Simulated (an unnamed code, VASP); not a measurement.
## Al5CrN6 in VASP and in the unnamed code

```xyz
12
Lattice="3.2928 0.0000 0.0000 -1.6464 2.8517 0.0000 0.0000 0.0000 16.1316" Properties=species:S:1:pos:R:3 pbc="T T T"
Al    0.0000    1.9011   13.4430
Al    1.6464    0.9506   10.7544
Al    0.0000    0.0000    8.0658
Al    0.0000    1.9011    5.3772
Al    1.6464    0.9506    2.6886
Cr    0.0000    0.0000    0.0000
N     0.0000    0.0000   12.0987
N     0.0000    1.9011    9.4101
N     1.6464    0.9506    6.7215
N     0.0000    0.0000    4.0329
N     0.0000    1.9011    1.3443
N     1.6464    0.9506   14.7873
```

Alike in both runs: task relaxation of cell and atoms; functional PBE; k mesh 6 × 6 × 1; occupations gaussian, width 0.1 eV; collinear spin.

|  | VASP | unnamed code |
| --- | --- | --- |
| version | VASP 6.6.1 | unnamed code |
| potentials or method | VASP PAW PBE potentials, release 64 (Al, Cr_pv, N) | scalar-relativistic, plane waves, PAW |
| plane-wave cutoff (eV) | 600 | 420 |
| valence electrons in the cell | 57 | 59 |

```csv
,VASP,unnamed code,unnamed code less VASP
"gap on the k mesh at the Fermi level, each at its own relaxed structure (eV)",none,none,-
net moment per atom (μB),0.11,0.24,+0.131
size of the moment on the site where the two differ most (μB),1.24,2.33,+1.086
relaxed volume (Å³/atom),8.43,8.56,+0.129
relaxed length of the cell vector where the two differ most in proportion (Å),2.869,2.892,+0.0229
```

The net moments are unlike, so the other rows may belong to different states. Site moments also hang on the region over which each program counts them. A gap of «none» marks a metal or a gap that the smearing closes. VASP's potentials hold 57 valence electrons a cell and the unnamed code's 59, so a difference there can come from the potentials and not from the codes.

The k mesh is coarse, so the values compare programs but aren't converged. Noted on VASP's run: the volume moved by over 15 %.

Run times:

|  | VASP | unnamed code |
| --- | --- | --- |
| wall time | not given | 167 s |
| run on | 1 core | 1 thread |
| processor | virtual AMD Turin | Intel Xeon at 2.5 GHz (Skylake/Cascade Lake) |
| launch command | `mpirun -np 1 vasp_std > vasp.out` | `dft run input.yaml --threads 1 --pin off --max-ram 2560MiB --backend cpu --events-out ev --progress --plain --runs-dir out` |

Each time is that of a single run on a shared host, so it is rough. The unnamed code's time covers its whole relaxation, of 9 steps. The unnamed code was a development build.
